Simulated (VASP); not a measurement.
# TmH3 (Pm-3m) in VASP: settings compared

TmH3 is run at these levels: PBE, PBE+D3(BJ); tasks: single point, relaxation of cell and atoms.

Program: VASP 6.6.1. These are calculated values, not measurements. Logs are shortened: lines on timing, memory, paths and dates and some standing lists are left out, and cuts for length are marked.

**1. The cell of the first run**

Symmetry: Pm-3m, No. 221, cubic system. Conventional cell: a = 3.245 Å, b = 3.245 Å, c = 3.245 Å, α = 90.00°, β = 90.00°, γ = 90.00°. Within 3.0 Å of Tm (site symmetry m-3m) lie 12 H at 2.29 Å. Within 3.0 Å of H (site symmetry 4/mmm) lie 4 Tm at 2.29 Å and 8 H at 2.29 Å.

The cell was generated, and may not be a known phase.

**2. Single point, PBE**

Input file INCAR:

```
SYSTEM = TmH3
  ALGO = Normal
  EDIFF = 1E-6
  ENCUT = 500
  GGA = PE
  GGA_COMPAT = .FALSE.
  ISIF = 2
  ISMEAR = 0
  LASPH = .TRUE.
  LCHARG = .TRUE.
  LELF = .TRUE.
  LMAXMIX = 6
  LREAL = .FALSE.
  LVHAR = .TRUE.
  LWAVE = .FALSE.
  NBANDS = 14
  NELM = 200
  PREC = Accurate
  SIGMA = 0.1
```

Input file KPOINTS:

```
k-points
0
G
  14 14 14
  0 0 0
```

Input file POSCAR:

```
TmH3
1.0
    3.2452852507      0.0000000000      0.0000000000
    0.0000000000      3.2452852507      0.0000000000
    0.0000000000      0.0000000000      3.2452852507
Tm H
1 3
Direct
    0.0000000000      0.0000000000      0.0000000000
    0.5000000000      0.5000000000      0.0000000000
    0.5000000000      0.0000000000      0.5000000000
    0.0000000000      0.5000000000      0.5000000000
```

Potentials or basis: VASP PAW PBE potentials, release 64 (Tm_3, H), 4f in core.

On the command line:

```
$ cat potpaw_PBE.64/Tm_3/POTCAR potpaw_PBE.64/H/POTCAR > POTCAR
$ mpirun -np 1 vasp_std > vasp.out
```

OUTCAR:

```text
SYSTEM = TmH3
   EDIFF = 1E-6
   ENCUT = 500
   GGA = PE
   ISIF = 2
   ISMEAR = 0
   LASPH = .TRUE.
   LREAL = .FALSE.
   NELM = 200
   PREC = Accurate

 ion  position               nearest neighbor table
   1  0.000  0.000  0.000-   2 2.29   3 2.29   4 2.29   3 2.29   4 2.29   2 2.29   4 2.29   4 2.29
                             2 2.29   3 2.29   3 2.29   2 2.29
   2  0.500  0.500  0.000-   1 2.29   1 2.29   1 2.29   1 2.29
   3  0.500  0.000  0.500-   1 2.29   1 2.29   1 2.29   1 2.29
   4  0.000  0.500  0.500-   1 2.29   1 2.29   1 2.29   1 2.29

  LATTYP: Found a simple cubic cell.
 ALAT       =     3.2452852507

  Lattice vectors:

 A1 = (   3.2452852507,   0.0000000000,   0.0000000000)
 A2 = (   0.0000000000,   3.2452852507,   0.0000000000)
 A3 = (   0.0000000000,   0.0000000000,   3.2452852507)

Analysis of symmetry for initial positions (statically):
=====================================================================
 Subroutine PRICEL returns:
 Original cell was already a primitive cell.

 Routine SETGRP: Setting up the symmetry group for a
 simple cubic supercell.

 Subroutine GETGRP returns: Found 48 space group operations
 (whereof 48 operations were pure point group operations)
 out of a pool of 48 trial point group operations.

The static configuration has the point symmetry O_h .

Analysis of symmetry for dynamics (positions and initial velocities):
=====================================================================
 Subroutine PRICEL returns:
 Original cell was already a primitive cell.

 Routine SETGRP: Setting up the symmetry group for a
 simple cubic supercell.

 Subroutine GETGRP returns: Found 48 space group operations
 (whereof 48 operations were pure point group operations)
 out of a pool of 48 trial point group operations.

The dynamic configuration has the point symmetry O_h .

 Subroutine INISYM returns: Found 48 space group operations
 (whereof 48 operations are pure point group operations),
 and found     1 'primitive' translations

----------------------------------------------------------------------------------------

                                     Primitive cell

  volume of cell :      34.1789

  direct lattice vectors                    reciprocal lattice vectors
     3.245285251  0.000000000  0.000000000     0.308139323  0.000000000  0.000000000
     0.000000000  3.245285251  0.000000000     0.000000000  0.308139323  0.000000000
     0.000000000  0.000000000  3.245285251     0.000000000  0.000000000  0.308139323

  length of vectors
     3.245285251  3.245285251  3.245285251     0.308139323  0.308139323  0.308139323

[... 100 lines left out ...]
   EFERMI_NEDOS =   21; number of points for ismear=-14 and -15
   IALGO  =     38    algorithm
   IMIX   =      4    mixing-type and parameters
     AMIX     =   0.40;   BMIX     =  1.00
     AMIX_MAG =   1.60;   BMIX_MAG =  1.00
  volume/ion in A,a.u.               =       8.54        57.66
  Fermi-wavevector in a.u.,A,eV,Ry     =   1.154912  2.182468 18.147758  1.333823
  Thomas-Fermi vector in A             =   2.291545
   LORBIT       =      0    0 simple, 1 ext, 2 COOP (PROOUT), +10 PAW based schemes
   GGA     = PE    functional components
   LHFCALC =     F    Hartree Fock is set to
   AEXX    =    0.0000 exact exchange contribution
   IVDW    =     0    specifies the selected vdW correction
   LEPSILON=     F    determine dielectric tensor
   LRPA    =     F    only Hartree local field effects (RPA)
 non-spin polarized calculation
 Gauss-broadening in eV      SIGMA  =   0.10
  energy-cutoff  :      500.00
  volume of cell :       34.18
 maximum number of plane-waves:       912
 NGX is ok and might be reduce to    24
   NGX = 11   NGY = 11   NGZ = 11

 number of electron      12.0000000 magnetization

 Free energy of the ion-electron system (eV)
  ---------------------------------------------------
  ext. energy  EPLUGINS =         0.00000000
  ---------------------------------------------------
  free energy    TOTEN  =       -16.20358261 eV

  energy without entropy =      -16.20320904  energy(sigma->0) =      -16.20339582

 E-fermi :   2.7786     XC(G=0): -10.5643

 val. band max:        2.6780784998   @ k =   0.5000   0.5000   0.0714
 cond. band min:       2.7793152467   @ k =   0.5000   0.4286   0.0000
 fundamental gap:      0.1012367470
 Fermi energy:         2.7786484941

 k-point     1 :       0.0000    0.0000    0.0000
  band No.  band energies     occupation
      1     -22.0885      2.00000
      2     -22.0885      2.00000
      3     -22.0885      2.00000
      4      -6.3433      2.00000
      5       0.0422      2.00000
      6       0.0422      2.00000
      7       9.0333      0.00000
      8       9.0333      0.00000
      9       9.0333      0.00000
     10       9.6439      0.00000
     11       9.6439      0.00000
     12      11.7072      0.00000
     13      11.7072      0.00000
     14      11.7072      0.00000
[... 377 lines left out ...]
      1     -22.6012      2.00000
      2     -22.2936      2.00000
      3     -22.0193      2.00000
      4      -3.6155      2.00000
      5      -0.7674      2.00000
      6       0.9700      2.00000
      7       4.3141      0.00000
      8       6.3334      0.00000
      9       7.8001      0.00000
     10       8.2625      0.00000
     11       9.3368      0.00000
     12      11.2755      0.00000
     13      16.1680      0.00000
     14      17.3306      0.00000

 [... further k-points ...]

------------------------ aborting loop because EDIFF is reached ----------------------------------------

  FORCE on cell =-STRESS in cart. coord.  units (eV):
  Direction    XX          YY          ZZ          XY          YZ          ZX
  --------------------------------------------------------------------------------------
  -------------------------------------------------------------------------------------
  Total        0.0511127      0.0511127      0.0511127      0.0000000      0.0000000     -0.0000000
  in kB        2.3959661      2.3959661      2.3959661      0.0000000      0.0000000     -0.0000000
  external PRESSURE =       2.3959661 kB  Pullay stress =       0.0000000 kB

 VOLUME and BASIS-vectors are now :
 -----------------------------------------------------------------------------
  energy-cutoff  :      500.00
  volume of cell :       34.18
      direct lattice vectors                 reciprocal lattice vectors
     3.245285251  0.000000000  0.000000000     0.308139323  0.000000000  0.000000000
     0.000000000  3.245285251  0.000000000     0.000000000  0.308139323  0.000000000
     0.000000000  0.000000000  3.245285251     0.000000000  0.000000000  0.308139323

 POSITION                                       TOTAL-FORCE (eV/Angst)
 -----------------------------------------------------------------------------------
      0.00000      0.00000      0.00000         0.000000      0.000000      0.000000
      1.62264      1.62264      0.00000         0.000000      0.000000      0.000000
      1.62264      0.00000      1.62264         0.000000      0.000000      0.000000
      0.00000      1.62264      1.62264         0.000000      0.000000      0.000000
 -----------------------------------------------------------------------------------
    total drift:                                0.000000      0.000000     -0.000000

  FREE ENERGIE OF THE ION-ELECTRON SYSTEM (eV)
  ---------------------------------------------------
  free  energy   TOTEN  =       -16.2035826066 eV

  energy  without entropy=      -16.2032090397  energy(sigma->0) =      -16.20339582
```

Run time: 59 s. Hardware: 1 thread of Intel Xeon 8259CL, shared host; peak memory 0.18 GiB.

Results:

| Item | Value |
| --- | --- |
| Free energy | -16.2036 eV |
| Pressure | 0.2 GPa |
| Band gap on the k mesh | zero (bands 6 and 7 overlap by 0.74 eV) |

Levels at points of the mesh, in eV from the Fermi level:
| k point | band 4 | band 5 | band 6 | band 7 | band 8 | band 9 |
| --- | --- | --- | --- | --- | --- | --- |
| (0.00, 0.00, 0.00) | -9.12 | -2.74 | -2.74 | 6.25 | 6.25 | 6.25 |
| (0.50, 0.00, 0.00) | -5.72 | -5.14 | 0.44 | 0.59 | 2.92 | 2.92 |
| (0.50, 0.50, 0.00) | -5.40 | -2.54 | -2.54 | -0.30 | 3.66 | 3.66 |
| (0.50, 0.50, 0.50) | -4.51 | -4.51 | -4.51 | 4.54 | 6.87 | 6.87 |

Caveat: spin-orbit coupling is left out, which moves the levels of the heavy elements; the 4f electrons are frozen in the core, so they carry no moment and show no levels. Spin polarisation is off, so any magnetic state and its effect on volume and gap are missing.

**3. Single point, PBE**

Input file INCAR:

```
  PREC = Accurate
  ENCUT = 500
  EDIFF = 1E-6
  ISMEAR = 0
  SIGMA = 0.1
  LREAL = False
  LASPH = True
  NELM = 200
  ALGO = Normal
  ISIF = 2
  LWAVE = False
  LCHARG = True
  GGA = PE
  LELF = True
  LVHAR = True
  NBANDS = 14
  GGA_COMPAT = False
  LMAXMIX = 6
```

Input file KPOINTS:

```
Automatic mesh
0
Gamma
  14 14 14
```

POSCAR is that of step 2.

Potentials or basis: VASP PAW PBE potentials, release 64 (Tm_3, H), 4f in core.

On the command line:

```
$ cat potpaw_PBE.64/Tm_3/POTCAR potpaw_PBE.64/H/POTCAR > POTCAR
$ mpirun -np 1 vasp_std > vasp.out
```

Wall time 58 s (1 thread of Intel Xeon 8259CL, shared host); peak memory 0.18 GiB.

The run converged. Its results:

| Item | Value |
| --- | --- |
| Free energy | -16.2036 eV |
| Pressure | 0.2 GPa |
| Band gap on the k mesh | zero (bands 6 and 7 overlap by 0.74 eV) |

Levels at points of the mesh, in eV from the Fermi level:
```tsv
k point	band 3	band 4	band 5	band 6	band 7	band 8	band 9	band 10
(0.00, 0.00, 0.00)	-24.87	-9.12	-2.74	-2.74	6.25	6.25	6.25	6.87
(0.50, 0.00, 0.00)	-24.81	-5.72	-5.14	0.44	0.59	2.92	2.92	6.59
(0.50, 0.50, 0.00)	-24.75	-5.40	-2.54	-2.54	-0.30	3.66	3.66	8.07
(0.50, 0.50, 0.50)	-25.32	-4.51	-4.51	-4.51	4.54	6.87	6.87	6.87
```

Caveat: spin-orbit coupling is left out, which moves the levels of the heavy elements; the 4f electrons are frozen in the core, so they carry no moment and show no levels. Spin polarisation is off, so any magnetic state and its effect on volume and gap are missing.

**4. Single point, PBE+D3(BJ), collinear spin, zero start**

Input file INCAR:

```
  PREC = Accurate
  ENCUT = 500
  EDIFF = 1E-6
  ISMEAR = 0
  SIGMA = 0.1
  LREAL = F
  LASPH = T
  NELM = 200
  ALGO = Normal
  ISIF = 2
  LWAVE = F
  LCHARG = T
  ISPIN = 2
  MAGMOM = 0 0 0 0
  LORBIT = 11
  LMAXMIX = 6
  GGA = PE
  IVDW = 12
  LELF = T
  LVHAR = T
  NBANDS = 18
  GGA_COMPAT = F
```

KPOINTS is that of step 3.

POSCAR is that of step 3.

On the command line:

```
$ cat potpaw_PBE.64/Tm_3/POTCAR potpaw_PBE.64/H/POTCAR > POTCAR
$ mpirun -np 1 vasp_std > vasp.out
```

Run time: 2.3 min. Hardware: 1 thread of Intel Xeon 8259CL, shared host; peak memory 0.24 GiB.

It converged, with:

```yaml
Free_energy: -16.8671 eV
Pressure: -2.9 GPa
Band_gap_on_the_k_mesh: zero (filled and empty bands overlap)
Net_moment: 0.00 μB per cell
Valence_electrons_inside_the_program's_atomic_spheres: Tm 8.56; H 0.55
Dispersion_energy_per_atom: -0.166 eV
```

Levels at points of the mesh, in eV from the Fermi level:
Spin up:
| k point | band 4 | band 5 | band 6 | band 7 | band 8 | band 9 |
| --- | --- | --- | --- | --- | --- | --- |
| (0.00, 0.00, 0.00) | -9.12 | -2.74 | -2.74 | 6.25 | 6.25 | 6.25 |
| (0.50, 0.00, 0.00) | -5.72 | -5.14 | 0.44 | 0.59 | 2.92 | 2.92 |
| (0.50, 0.50, 0.00) | -5.40 | -2.54 | -2.54 | -0.30 | 3.66 | 3.66 |
| (0.50, 0.50, 0.50) | -4.51 | -4.51 | -4.51 | 4.54 | 6.87 | 6.87 |
Spin down:
| k point | band 2 | band 3 | band 4 | band 5 | band 6 | band 7 | band 8 | band 9 | band 10 | band 11 |
| --- | --- | --- | --- | --- | --- | --- | --- | --- | --- | --- |
| (0.00, 0.00, 0.00) | -24.87 | -24.87 | -9.12 | -2.74 | -2.74 | 6.25 | 6.25 | 6.25 | 6.87 | 6.87 |
| (0.50, 0.00, 0.00) | -24.81 | -24.81 | -5.72 | -5.14 | 0.44 | 0.59 | 2.92 | 2.92 | 6.59 | 8.14 |
| (0.50, 0.50, 0.00) | -25.43 | -24.75 | -5.40 | -2.54 | -2.54 | -0.30 | 3.66 | 3.66 | 8.07 | 9.97 |
| (0.50, 0.50, 0.50) | -25.32 | -25.32 | -4.51 | -4.51 | -4.51 | 4.54 | 6.87 | 6.87 | 6.87 | 8.36 |

Caveat: the magnetic or orbital state may not be the lowest; no moment was typed at the start, so none could form; spin-orbit coupling is left out, which moves the levels of the heavy elements; the 4f electrons are frozen in the core, so they carry no moment and show no levels.

**5. Relaxation of cell and atoms, PBE**

This run uses another cell than the first one, of 8.57 Å³/atom.

Input file INCAR:

```
ALGO = Normal
EDIFF = 1E-7
EDIFFG = -0.01
ENCUT = 500
GGA = PE
GGA_COMPAT = F
IBRION = 2
ISIF = 3
ISMEAR = 0
LASPH = T
LCHARG = F
LMAXMIX = 6
LREAL = F
LWAVE = F
NELM = 200
NELMIN = 4
NSW = 100
PREC = Accurate
SIGMA = 0.1
```

Input file KPOINTS:

```
k-points
0
Gamma
  14 14 14
```

Input file POSCAR:

```
TmH3
1.0
    3.2486254820      0.0000000000      0.0000000000
    0.0000000000      3.2486254820      0.0000000000
    0.0000000000      0.0000000000      3.2486254820
Tm H
1 3
Direct
    0.0000000000      0.0000000000      0.0000000000
    0.5000000000      0.5000000000      0.0000000000
    0.5000000000      0.0000000000      0.5000000000
    0.0000000000      0.5000000000      0.5000000000
```

On the command line:

```
$ cat potpaw_PBE.64/Tm_3/POTCAR potpaw_PBE.64/H/POTCAR > POTCAR
$ mpirun -np 1 vasp_std > vasp.out
```

Wall time 46 s (1 thread of Intel Xeon 8259CL, shared host); peak memory 0.17 GiB.

It converged, with:

```yaml
Free_energy: -16.2038 eV
Pressure_after_relaxing: 0.0 GPa
Band_gap_on_the_k_mesh: zero (bands 6 and 7 overlap by 0.75 eV)
```

Final structure:
```yaml
crystal:
  lattice:
    - [3.24863, 0.00000, 0.00000]
    - [0.00000, 3.24863, 0.00000]
    - [0.00000, 0.00000, 3.24863]
  atoms:
    - { symbol: Tm, position: [0.00000, 0.00000, 0.00000] }
    - { symbol: H, position: [0.50000, 0.50000, 0.00000] }
    - { symbol: H, position: [0.50000, 0.00000, 0.50000] }
    - { symbol: H, position: [0.00000, 0.50000, 0.50000] }
```

Levels at points of the mesh, in eV from the Fermi level:
| k point | band 3 | band 4 | band 5 | band 6 | band 7 | band 8 | band 9 | band 10 |
| --- | --- | --- | --- | --- | --- | --- | --- | --- |
| (0.00, 0.00, 0.00) | -24.88 | -9.10 | -2.73 | -2.73 | 6.24 | 6.24 | 6.24 | 6.85 |
| (0.50, 0.00, 0.00) | -24.82 | -5.71 | -5.14 | 0.45 | 0.59 | 2.92 | 2.92 | 6.57 |
| (0.50, 0.50, 0.00) | -24.76 | -5.39 | -2.54 | -2.54 | -0.30 | 3.66 | 3.66 | 8.05 |
| (0.50, 0.50, 0.50) | -25.33 | -4.50 | -4.50 | -4.50 | 4.55 | 6.84 | 6.84 | 6.84 |

Caveat: the relaxation stopped at its first step, so nothing moved; spin-orbit coupling is left out, which moves the levels of the heavy elements; the 4f electrons are frozen in the core, so they carry no moment and show no levels.

**6. Overview**

```csv
task,level,spin,cell,gap on the mesh (eV),pressure (GPa)
single point,PBE,off,"a = 3.245 Å, 4 atoms",none,0.2
single point,PBE+D3(BJ),"collinear, zero start","a = 3.245 Å, 4 atoms",none,-2.9
relaxation of cell and atoms,PBE,off,"relaxed from a = 3.249 Å, 4 atoms",none,0.0
```

Alike in all rows: potentials or basis VASP PAW PBE potentials, release 64 (Tm_3, H), 4f in core; k mesh 14 × 14 × 14; cutoff (eV) 500; smearing gaussian 0.1 eV.

Caveats: spin-orbit coupling is left out, which moves the levels of the heavy elements; the 4f electrons are frozen in the core, so they carry no moment and show no levels; the magnetic or orbital state may not be the lowest (at least some runs); no moment was typed at the start, so none could form (at least some runs); the relaxation stopped at its first step, so nothing moved (at least some runs).

Absolute energies hang on the potentials; compare differences alone.

The gap in the log of VASP goes by the Fermi energy; the results here count the filled bands.